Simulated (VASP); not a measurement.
# Al7GaN8 (P3m1) in VASP: notebook

The runs below take Al7GaN8 through single point, relaxation of cell and atoms, with PBEsol.

Program: VASP 6.6.1. These are calculated values, not measurements. Logs are shortened: lines on timing, memory, paths and dates and some standing lists are left out, and cuts for length are marked.

### Step 1. The cell of the first run

The structure is trigonal, space group P3m1 (No. 156). The conventional cell has a = 6.245 Å, b = 6.245 Å, c = 5.012 Å, α = 90.00°, β = 90.00°, γ = 120.00°. Ga (site symmetry 3m) has 4 N at 1.94 to 1.96 Å within 2.6 Å. Within 2.5 Å of Al (site symmetry m) lie 4 N at 1.89 to 1.91 Å. Within 2.5 Å of Al (site symmetry m) lie 4 N at 1.89 to 1.90 Å. Al (site symmetry 3m) has 4 N at 1.90 to 1.91 Å within 2.5 Å. Within 2.5 Å of N (site symmetry 3m) lie 3 Al at 1.89 Å and 1 Ga at 1.96 Å. N (site symmetry m) has 4 Al at 1.90 to 1.91 Å within 2.5 Å. Within 2.5 Å of N (site symmetry m) lie 3 Al at 1.89 to 1.90 Å and 1 Ga at 1.94 Å. N (site symmetry 3m) has 4 Al at 1.90 to 1.91 Å within 2.5 Å.

### Step 2. Single point, PBEsol

File INCAR:

```
SYSTEM = Al7GaN8
PREC = Accurate
ENCUT = 520
EDIFF = 1E-6
ISMEAR = 0
SIGMA = 0.1
LREAL = Auto
LASPH = .True.
NELM = 100
ALGO = Normal
ISIF = 2
LWAVE = .False.
LCHARG = .False.
GGA = PS
NBANDS = 51
```

File KPOINTS:

```
Automatic mesh
0
Gamma
  4 6 6
  0 0 0
```

File POSCAR:

```
Al7GaN8
1.0
    0.0000000000      0.0000000000     -5.0116779688
    3.1222887422      5.4079627373      0.0000000000
    3.1222887422     -5.4079627373      0.0000000000
Ga Al N
1 7 8
Direct
   -0.0007604271      0.1666666667      0.3333333333
    0.0007306963      0.1661146634      0.8330573317
    0.0007306963      0.6669426683      0.3338853366
    0.0007306963      0.6669426683      0.8330573317
    0.5008357553      0.3341489642      0.6682979283
    0.5008357553      0.3341489642      0.1658510358
    0.5013665595      0.8333333333      0.6666666667
    0.5008357553      0.8317020717      0.1658510358
    0.6087595017      0.1666666667      0.3333333333
    0.6204008847      0.1662614700      0.8331307350
    0.6204008847      0.6668692650      0.3337385300
    0.6204008847      0.6668692650      0.8331307350
    0.1216295024      0.3368300986      0.6736601972
    0.1216295024      0.3368300986      0.1631699014
    0.1198438500      0.8333333333      0.6666666667
    0.1216295024      0.8263398028      0.1631699014
```

Potentials or basis: VASP PAW PBE potentials, release 64 (Ga_d, Al, N).

The run is started by

```console
$ cat potpaw_PBE.64/Ga_d/POTCAR potpaw_PBE.64/Al/POTCAR potpaw_PBE.64/N/POTCAR > POTCAR
$ mpirun -np 1 vasp_std > vasp.out
```

OUTCAR:

```text
SYSTEM = Al7GaN8
   PREC = Accurate
   ENCUT = 520
   EDIFF = 1E-6
   ISMEAR = 0
   LREAL = Auto
   LASPH = .True.
   NELM = 100
   ISIF = 2
   GGA = PS

 ion  position               nearest neighbor table
   1  0.999  0.167  0.333-  14 1.94  13 1.94  16 1.94   9 1.96   6 3.09   5 3.09   8 3.09   6 3.10
                             8 3.10   5 3.10   3 3.12   2 3.12   4 3.12   4 3.12   3 3.12   2 3.12
   2  0.001  0.166  0.833-  13 1.89  14 1.89  15 1.90  10 1.91   7 3.08   6 3.08   5 3.08   6 3.09
                             5 3.09   7 3.09   4 3.12   3 3.12   1 3.12   1 3.12   4 3.13   3 3.13
   3  0.001  0.667  0.334-  16 1.89  14 1.89  15 1.90  11 1.91   7 3.08   6 3.08   8 3.08   6 3.09
                             8 3.09   7 3.09   4 3.12   2 3.12   1 3.12   1 3.12   4 3.13   2 3.13
   4  0.001  0.667  0.833-  13 1.89  16 1.89  15 1.90  12 1.91   7 3.08   5 3.08   8 3.08   8 3.09
                             5 3.09   7 3.09   3 3.12   2 3.12   1 3.12   1 3.12   3 3.13   2 3.13
   5  0.501  0.334  0.668-   9 1.89  12 1.90  10 1.90  13 1.90   4 3.08   2 3.08   1 3.09   4 3.09
                             2 3.09   1 3.10   6 3.11   8 3.11   7 3.12   7 3.12   6 3.14   8 3.14
   6  0.501  0.334  0.166-   9 1.89  10 1.90  11 1.90  14 1.90   2 3.08   3 3.08   1 3.09   2 3.09
                             3 3.09   1 3.10   8 3.11   5 3.11   7 3.12   7 3.12   8 3.14   5 3.14
   7  0.501  0.833  0.667-  12 1.90  11 1.90  10 1.90  15 1.91   4 3.08   3 3.08   2 3.08   4 3.09
                             3 3.09   2 3.09   8 3.12   5 3.12   6 3.12   6 3.12   8 3.12   5 3.12
   8  0.501  0.832  0.166-   9 1.89  12 1.90  11 1.90  16 1.90   4 3.08   3 3.08   1 3.09   4 3.09
                             3 3.09   1 3.10   6 3.11   5 3.11   7 3.12   7 3.12   6 3.14   5 3.14
   9  0.609  0.167  0.333-   6 1.89   5 1.89   8 1.89   1 1.96
  10  0.620  0.166  0.833-   6 1.90   5 1.90   7 1.90   2 1.91
  11  0.620  0.667  0.334-   6 1.90   8 1.90   7 1.90   3 1.91
  12  0.620  0.667  0.833-   5 1.90   8 1.90   7 1.90   4 1.91
  13  0.122  0.337  0.674-   2 1.89   4 1.89   5 1.90   1 1.94
  14  0.122  0.337  0.163-   2 1.89   3 1.89   6 1.90   1 1.94
  15  0.120  0.833  0.667-   4 1.90   3 1.90   2 1.90   7 1.91
  16  0.122  0.826  0.163-   3 1.89   4 1.89   8 1.90   1 1.94

  LATTYP: Found a hexagonal cell.
 ALAT       =     6.2445774843
 C/A-ratio  =     0.8025647822

  Lattice vectors:

 A1 = (   3.1222887422,   5.4079627373,   0.0000000000)
 A2 = (   3.1222887422,  -5.4079627373,   0.0000000000)
 A3 = (   0.0000000000,   0.0000000000,  -5.0116779688)

Analysis of symmetry for initial positions (statically):
=====================================================================
 Subroutine PRICEL returns:
 Original cell was already a primitive cell.

 Routine SETGRP: Setting up the symmetry group for a
 hexagonal supercell.

 Subroutine GETGRP returns: Found  6 space group operations
 (whereof  2 operations were pure point group operations)
 out of a pool of 24 trial point group operations.

The static configuration has the point symmetry C_1h.
 The point group associated with its full space group is C_3v.

Analysis of symmetry for dynamics (positions and initial velocities):
=====================================================================
 Subroutine PRICEL returns:
 Original cell was already a primitive cell.

 Routine SETGRP: Setting up the symmetry group for a
 hexagonal supercell.

 Subroutine GETGRP returns: Found  6 space group operations
 (whereof  2 operations were pure point group operations)
 out of a pool of 24 trial point group operations.

The dynamic configuration has the point symmetry C_1h.
 The point group associated with its full space group is C_3v.

 Subroutine INISYM returns: Found  6 space group operations
 (whereof  2 operations are pure point group operations),
 and found     1 'primitive' translations

----------------------------------------------------------------------------------------

                                     Primitive cell

[... 39 lines left out ...]
   PSTRESS=    0.0 pullay stress
   NELECT =      74.0000    total number of electrons
   NUPDOWN=      -1.0000    fix difference up-down
   EMIN   =  10.00;   EMAX   =-10.00  energy-range for DOS
   EFERMI =   0.00;   METHOD = LEGACY
   ISMEAR =     0;   SIGMA  =   0.10  broadening in eV -4-tet -1-fermi 0-gaus
   EFERMI_NEDOS =   21; number of points for ismear=-14 and -15
   IALGO  =     38    algorithm
   IMIX   =      4    mixing-type and parameters
     AMIX     =   0.40;   BMIX     =  1.00
     AMIX_MAG =   1.60;   BMIX_MAG =  1.00
  volume/ion in A,a.u.               =      10.58        71.38
  Fermi-wavevector in a.u.,A,eV,Ry     =   1.242545  2.348069 21.006278  1.543918
  Thomas-Fermi vector in A             =   2.376895
   LORBIT       =      0    0 simple, 1 ext, 2 COOP (PROOUT), +10 PAW based schemes
   GGA     = PS    functional components
   LHFCALC =     F    Hartree Fock is set to
   AEXX    =    0.0000 exact exchange contribution
   IVDW    =     0    specifies the selected vdW correction
   LEPSILON=     F    determine dielectric tensor
   LRPA    =     F    only Hartree local field effects (RPA)
 non-spin polarized calculation
 Gauss-broadening in eV      SIGMA  =   0.10
  energy-cutoff  :      520.00
  volume of cell :      169.25
 maximum number of plane-waves:      4573
 NGX is ok and might be reduce to    40
   NGX = 19   NGY = 23   NGZ = 23

 number of electron      74.0000001 magnetization

 Free energy of the ion-electron system (eV)
  ---------------------------------------------------
  ext. energy  EPLUGINS =         0.00000000
  ---------------------------------------------------
  free energy    TOTEN  =      -122.69138713 eV

  energy without entropy =     -122.69138713  energy(sigma->0) =     -122.69138713

 E-fermi :   6.3765     XC(G=0): -11.2107

 val. band max:        5.9127577363   @ k =   0.0000   0.0000   0.0000
 cond. band min:       9.6872263043   @ k =   0.0000   0.0000   0.0000
 fundamental gap:      3.7744685681
 Fermi energy:         6.3765162707

 k-point     1 :       0.0000    0.0000    0.0000
  band No.  band energies     occupation
      1      -9.3367      2.00000
      2      -7.8540      2.00000
      3      -7.8485      2.00000
      4      -7.8485      2.00000
      5      -7.3408      2.00000
      6      -6.9197      2.00000
[... 1237 lines left out ...]
     48      14.3449      0.00000
     49      15.1213      0.00000
 [bands above 49 left out]

------------------------ aborting loop because EDIFF is reached ----------------------------------------

  FORCE on cell =-STRESS in cart. coord.  units (eV):
  Direction    XX          YY          ZZ          XY          YZ          ZX
  --------------------------------------------------------------------------------------
  -------------------------------------------------------------------------------------
  Total       -0.1165010     -0.1165010     -0.0168292      0.0000000      0.0000000      0.0000000
  in kB       -1.1028601     -1.1028601     -0.1593141      0.0000000      0.0000000      0.0000000
  external PRESSURE =      -0.7883447 kB  Pullay stress =       0.0000000 kB

 VOLUME and BASIS-vectors are now :
 -----------------------------------------------------------------------------
  energy-cutoff  :      520.00
  volume of cell :      169.25
      direct lattice vectors                 reciprocal lattice vectors
     0.000000000  0.000000000 -5.011677969     0.000000000  0.000000000 -0.199533970
     3.122288742  5.407962737  0.000000000     0.160138937  0.092456258  0.000000000
     3.122288742 -5.407962737  0.000000000     0.160138937 -0.092456258  0.000000000

 POSITION                                       TOTAL-FORCE (eV/Angst)
 -----------------------------------------------------------------------------------
      1.56114     -0.90133     -5.00787        -0.000000     -0.000000     -0.008241
      3.11970     -3.60680     -0.00366        -0.002091     -0.001207      0.025390
      3.12487      1.80116     -0.00366         0.002091     -0.001207      0.025390
      4.68343     -0.89834     -0.00366        -0.000000      0.002414      0.025390
      3.12993     -1.80707     -2.51003         0.000578     -0.000334      0.019596
      1.56114      0.91015     -2.51003        -0.000000      0.000667      0.019596
[... 8 lines left out ...]
      4.68343      0.90133     -0.60062        -0.000000     -0.000000     -0.014801
      3.08954      3.58640     -0.60957         0.014062      0.008118     -0.016420
 -----------------------------------------------------------------------------------
    total drift:                               -0.000001      0.000003      0.017818

  FREE ENERGIE OF THE ION-ELECTRON SYSTEM (eV)
  ---------------------------------------------------
  free  energy   TOTEN  =      -122.6913871329 eV

  energy  without entropy=     -122.6913871329  energy(sigma->0) =     -122.69138713
```

Run time: 6 min. Hardware: 1 thread of Intel Xeon Platinum 8259CL at 2.50GHz (Skylake/Cascade Lake), shared host; peak memory 0.35 GiB.

What came out:

```yaml
Free_energy: -122.6914 eV
Pressure: -0.1 GPa
Largest_force: 0.026 eV/Å
Band_gap_on_the_k_mesh: 3.77 eV
```

Forces on the atoms (eV/Å):
```
Ga   0.000  0.000 -0.008
Al  -0.002 -0.001  0.025
Al   0.002 -0.001  0.025
Al   0.000  0.002  0.025
Al   0.001  0.000  0.020
Al   0.000  0.001  0.020
Al   0.000  0.000  0.023
Al  -0.001  0.000  0.020
N    0.000  0.000 -0.024
N   -0.001 -0.001 -0.021
N    0.001 -0.001 -0.021
N    0.000  0.002 -0.021
N   -0.014  0.008 -0.016
N    0.000 -0.016 -0.016
N    0.000  0.000 -0.015
N    0.014  0.008 -0.016
```

Stress tensor (GPa, compression positive):
```
-0.11  0.00  0.00
 0.00 -0.11  0.00
 0.00  0.00 -0.02
```

Levels at points of the mesh, in eV from the valence-band top:
```csv
k point,band 33,band 34,band 35,band 36,band 37,band 38,band 39,band 40,band 41,band 42
"(0.00, 0.00, 0.00)",-0.68,-0.68,-0.14,-0.14,0.00,3.77,5.27,5.62,5.62,5.72
"(0.50, 0.00, 0.00)",-1.19,-0.61,-0.61,-0.43,-0.43,4.77,5.13,5.13,5.16,5.16
"(0.00, 0.50, 0.00)",-1.46,-0.50,-0.49,-0.43,-0.33,5.51,5.61,5.82,5.93,7.04
"(0.50, 0.50, 0.00)",-1.07,-1.07,-1.03,-0.91,-0.90,5.96,6.24,6.33,6.38,6.46
```

Caveat: the PAW data sets were made with another functional, which shifts forces and pressure a little. A k mesh can miss the band edges.

(Continued in part 2 of 2.)
